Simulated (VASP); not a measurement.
# Ni2N (Fd-3m) in VASP: further runs

The runs below take Ni2N through single point, relaxation of cell and atoms, with PBE.

Everything below comes from runs of VASP 6.6.1. Logs are shortened: lines on timing, memory, paths and dates and some standing lists are left out, and cuts for length are marked.

### Step 1. The cell of the first run

It takes space group Fd-3m (No. 227, cubic). The conventional cell has a = 6.415 Å, b = 6.415 Å, c = 6.415 Å, α = 90.00°, β = 90.00°, γ = 90.00°. Ni (site symmetry -3m) has 6 Ni at 2.27 Å and 6 N at 2.66 Å within 3.0 Å. N (site symmetry -43m) has 12 Ni at 2.66 Å and 4 N at 2.78 Å within 3.5 Å.

### Step 2. Single point, PBE

File INCAR:

```
SYSTEM = Ni2N
PREC = Accurate
ENCUT = 520
EDIFF = 1E-6
ISMEAR = 0
SIGMA = 0.1
LREAL = .FALSE.
LASPH = .TRUE.
NELM = 60
ALGO = Normal
ISIF = 2
LWAVE = .FALSE.
LCHARG = .FALSE.
GGA = PE
NBANDS = 34
```

File KPOINTS:

```
regular mesh
0
G
  6 6 6
  0 0 0
```

File POSCAR:

```
Ni2N
1.0
    0.0000000000      3.2075692398      3.2075692398
    3.2075692398      0.0000000000      3.2075692398
    3.2075692398      3.2075692398      0.0000000000
Ni N
4 2
Direct
    0.6250000000      0.6250000000      0.6250000000
    0.1250000000      0.6250000000      0.6250000000
    0.6250000000      0.6250000000      0.1250000000
    0.6250000000      0.1250000000      0.6250000000
    0.0000000000      0.0000000000      0.0000000000
    0.2500000000      0.2500000000      0.2500000000
```

Potentials or basis: VASP PAW PBE potentials, release 64 (Ni, N).

On the command line:

```bash
> cat potpaw_PBE.64/Ni/POTCAR potpaw_PBE.64/N/POTCAR > POTCAR
> mpirun -np 1 vasp_std > vasp.out
```

OUTCAR:

```text
SYSTEM = Ni2N
   PREC = Accurate
   ENCUT = 520
   EDIFF = 1E-6
   ISMEAR = 0
   LREAL = .FALSE.
   LASPH = .TRUE.
   NELM = 60
   ISIF = 2
   GGA = PE

 ion  position               nearest neighbor table
   1  0.625  0.625  0.625-   2 2.27   3 2.27   4 2.27   3 2.27   4 2.27   2 2.27
   2  0.125  0.625  0.625-   1 2.27   3 2.27   4 2.27   1 2.27   3 2.27   4 2.27
   3  0.625  0.625  0.125-   1 2.27   1 2.27   2 2.27   4 2.27   4 2.27   2 2.27
   4  0.625  0.125  0.625-   1 2.27   3 2.27   1 2.27   2 2.27   3 2.27   2 2.27
   5  0.000  0.000  0.000-
   6  0.250  0.250  0.250-

  LATTYP: Found a face centered cubic cell.
 ALAT       =     6.4151384796

  Lattice vectors:

 A1 = (   0.0000000000,   3.2075692398,   3.2075692398)
 A2 = (   3.2075692398,   0.0000000000,   3.2075692398)
 A3 = (   3.2075692398,   3.2075692398,   0.0000000000)

Analysis of symmetry for initial positions (statically):
=====================================================================
 Subroutine PRICEL returns:
 Original cell was already a primitive cell.

 Routine SETGRP: Setting up the symmetry group for a
 face centered cubic supercell.

 Subroutine GETGRP returns: Found 48 space group operations
 (whereof 24 operations were pure point group operations)
 out of a pool of 48 trial point group operations.

The static configuration has the point symmetry T_d .
 The point group associated with its full space group is O_h .

Analysis of symmetry for dynamics (positions and initial velocities):
=====================================================================
 Subroutine PRICEL returns:
 Original cell was already a primitive cell.

 Routine SETGRP: Setting up the symmetry group for a
 face centered cubic supercell.

 Subroutine GETGRP returns: Found 48 space group operations
 (whereof 24 operations were pure point group operations)
 out of a pool of 48 trial point group operations.

The dynamic configuration has the point symmetry T_d .
 The point group associated with its full space group is O_h .

 Subroutine INISYM returns: Found 48 space group operations
 (whereof 24 operations are pure point group operations),
 and found     1 'primitive' translations

----------------------------------------------------------------------------------------

                                     Primitive cell

  volume of cell :      66.0022

[... 88 lines left out ...]
   LREAL  =      F    real-space projection
   EDIFFG = 0.1E-04   stopping-criterion for IOM
   NSW    =      0    number of steps for IOM
   IBRION =     -1    ionic relax: 0-MD 1-quasi-New 2-CG
   NFREE  =      0    steps in history (QN), initial steepest desc. (CG)
   ISIF   =      2    stress and relaxation
   ISYM   =      2    0-nonsym 1-usesym 2-fastsym
   POTIM  = 0.5000    time-step for ionic-motion
   TEBEG  =    0.0;   TEEND  =   0.0 temperature during run
   PSTRESS=    0.0 pullay stress
   NELECT =      50.0000    total number of electrons
   NUPDOWN=      -1.0000    fix difference up-down
   EMIN   =  10.00;   EMAX   =-10.00  energy-range for DOS
   EFERMI =   0.00;   METHOD = LEGACY
   ISMEAR =     0;   SIGMA  =   0.10  broadening in eV -4-tet -1-fermi 0-gaus
   EFERMI_NEDOS =   21; number of points for ismear=-14 and -15
   IALGO  =     38    algorithm
   IMIX   =      4    mixing-type and parameters
     AMIX     =   0.40;   BMIX     =  1.00
     AMIX_MAG =   1.60;   BMIX_MAG =  1.00
  volume/ion in A,a.u.               =      11.00        74.23
  Fermi-wavevector in a.u.,A,eV,Ry     =   1.492378  2.820185 30.302782  2.227192
  Thomas-Fermi vector in A             =   2.604913
   LORBIT       =      0    0 simple, 1 ext, 2 COOP (PROOUT), +10 PAW based schemes
   GGA     = PE    functional components
   LHFCALC =     F    Hartree Fock is set to
   AEXX    =    0.0000 exact exchange contribution
   IVDW    =     0    specifies the selected vdW correction
   LEPSILON=     F    determine dielectric tensor
   LRPA    =     F    only Hartree local field effects (RPA)
 non-spin polarized calculation
 Gauss-broadening in eV      SIGMA  =   0.10
  energy-cutoff  :      520.00
  volume of cell :       66.00
 maximum number of plane-waves:      1807
 NGX is ok and might be reduce to    36
   NGX = 17   NGY = 17   NGZ = 17

 number of electron      50.0000008 magnetization

 Free energy of the ion-electron system (eV)
  ---------------------------------------------------
  ext. energy  EPLUGINS =         0.00000000
  ---------------------------------------------------
  free energy    TOTEN  =       -27.46592873 eV

  energy without entropy =      -27.41505635  energy(sigma->0) =      -27.44049254

 E-fermi :   6.6660     XC(G=0): -12.2792

 val. band max:        6.6573775950   @ k =   0.1667   0.0000   0.0000
 cond. band min:       6.6784488860   @ k =   0.5000   0.3333   0.1667
 fundamental gap:      0.0210712910
 Fermi energy:         6.6659897373

 k-point     1 :       0.0000    0.0000    0.0000
  band No.  band energies     occupation
      1      -7.6856      2.00000
      2      -5.2585      2.00000
      3       0.2343      2.00000
      4       2.3231      2.00000
      5       2.3231      2.00000
      6       2.3231      2.00000
[... 581 lines left out ...]
     33      15.1548      0.00000
     34      15.1548      0.00000

------------------------ aborting loop because EDIFF is reached ----------------------------------------

  FORCE on cell =-STRESS in cart. coord.  units (eV):
  Direction    XX          YY          ZZ          XY          YZ          ZX
  --------------------------------------------------------------------------------------
  -------------------------------------------------------------------------------------
  Total        0.0076516      0.0076516      0.0076516      0.0000000     -0.0000000      0.0000000
  in kB        0.1857405      0.1857405      0.1857405      0.0000000     -0.0000000      0.0000000
  external PRESSURE =       0.1857405 kB  Pullay stress =       0.0000000 kB

 VOLUME and BASIS-vectors are now :
 -----------------------------------------------------------------------------
  energy-cutoff  :      520.00
  volume of cell :       66.00
      direct lattice vectors                 reciprocal lattice vectors
     0.000000000  3.207569240  3.207569240    -0.155881280  0.155881280  0.155881280
     3.207569240  0.000000000  3.207569240     0.155881280 -0.155881280  0.155881280
     3.207569240  3.207569240  0.000000000     0.155881280  0.155881280 -0.155881280

 POSITION                                       TOTAL-FORCE (eV/Angst)
 -----------------------------------------------------------------------------------
      4.00946      4.00946      4.00946         0.000000     -0.000000     -0.000000
      4.00946      2.40568      2.40568         0.000000     -0.000000     -0.000000
      2.40568      2.40568      4.00946         0.000000     -0.000000     -0.000000
      2.40568      4.00946      2.40568         0.000000     -0.000000     -0.000000
      0.00000      0.00000      0.00000         0.000000      0.000000      0.000000
      1.60378      1.60378      1.60378        -0.000000     -0.000000     -0.000000
 -----------------------------------------------------------------------------------
    total drift:                                0.000000      0.000000      0.000000

  FREE ENERGIE OF THE ION-ELECTRON SYSTEM (eV)
  ---------------------------------------------------
  free  energy   TOTEN  =       -27.4659287304 eV

  energy  without entropy=      -27.4150563529  energy(sigma->0) =      -27.44049254
```

Run time: 39 s. Hardware: 1 thread of AMD EPYC 9R45 (Zen 5), shared host; peak memory 0.18 GiB.

Results:

* Free energy: -27.4659 eV
* Pressure: 0.0 GPa
* Band gap on the k mesh: zero (band 25 reaches 6.96 eV, above the bottom of band 26 at 6.56 eV)

Caveat: the run has no spin polarisation. With open d or f shells a metallic result of PBE can be an artefact of self-interaction; +U or a hybrid may open a gap.

### Step 3. Relaxation of cell and atoms, PBE

This run uses another cell than the first one, of 8.91 Å³/atom, 0.810 times its volume.

File INCAR:

```
PREC = Accurate ; ENCUT = 600
EDIFF = 1E-6 ; ISMEAR = 0
SIGMA = 0.1 ; LREAL = False
LASPH = True ; NELM = 80
ALGO = Normal ; ISIF = 3
LWAVE = False ; LCHARG = False
GGA = PE ; IBRION = 2
NSW = 90 ; EDIFFG = -0.04
```

File KPOINTS:

```
Automatic mesh
0
Gamma
  6 6 6
```

Edit POSCAR of step 2 so:

```diff
@@ -2,5 +2,5 @@
 1.0
-    0.0000000000      3.2075692398      3.2075692398
-    3.2075692398      0.0000000000      3.2075692398
-    3.2075692398      3.2075692398      0.0000000000
+    0.0000000000      2.9902099065      2.9902099065
+    2.9902099065      0.0000000000      2.9902099065
+    2.9902099065      2.9902099065      0.0000000000
 Ni N
```

Potentials or basis: VASP PAW PBE potentials, release 64 (Ni, N).

On the command line:

```bash
> cat potpaw_PBE.64/Ni/POTCAR potpaw_PBE.64/N/POTCAR > POTCAR
> mpirun -np 1 vasp_std > vasp.out
```

It took 2 min on 1 thread of AMD EPYC 9R45 (Zen 5), shared host; peak memory 0.19 GiB.

It converged, with:

* Free energy: -27.4572 eV
* Relaxed volume: 10.99 Å³/atom
* Relaxed cell: a = 4.535 Å, b = 4.535 Å, c = 4.535 Å, α = 60.00°, β = 60.00°, γ = 60.00°
* Space group after relaxing (to 0.05 Å): Fd-3m (No. 227)
* Energy gained by relaxing: 283.6 meV/atom
* Ionic steps: 4
* Pressure after relaxing: 0.2 GPa
* Band gap on the k mesh: zero (band 25 reaches 6.97 eV, above the bottom of band 26 at 6.57 eV)

Step by step:
```csv
step,energy change (eV),largest force (eV/Å),pressure (GPa),volume (Å³)
1,0.0000,0.0000,52.98,53.47
2,-0.7275,0.0000,-19.18,79.68
3,-1.7011,0.0000,-0.61,66.22
4,-1.7015,0.0000,0.16,65.94
```

Final structure:
```xyz
6
Lattice="0.0000 3.2066 3.2066 3.2066 0.0000 3.2066 3.2066 3.2066 0.0000" Properties=species:S:1:pos:R:3 pbc="T T T"
Ni    4.0083    4.0083    4.0083
Ni    4.0083    2.4050    2.4050
Ni    2.4050    2.4050    4.0083
Ni    2.4050    4.0083    2.4050
N     0.0000    0.0000    0.0000
N     1.6033    1.6033    1.6033
```

Levels at points of the mesh, in eV from the Fermi level:
| k point | band 22 | band 23 | band 24 | band 25 | band 26 | band 27 | band 28 | band 29 |
| --- | --- | --- | --- | --- | --- | --- | --- | --- |
| (0.00, 0.00, 0.00) | -0.46 | -0.46 | 0.16 | 0.16 | 0.16 | 0.57 | 0.57 | 0.57 |
| (0.50, 0.00, 0.00) | -0.52 | -0.52 | -0.39 | -0.39 | 0.29 | 0.56 | 0.56 | 0.57 |
| (0.50, 0.50, 0.00) | -0.67 | -0.50 | -0.50 | 0.13 | 0.13 | 0.68 | 0.68 | 1.58 |

Caveat: the volume moved by over 15 % at a fixed basis, so the end points are rough; the run has no spin polarisation. With open d or f shells a metallic result of PBE can be an artefact of self-interaction; +U or a hybrid may open a gap.
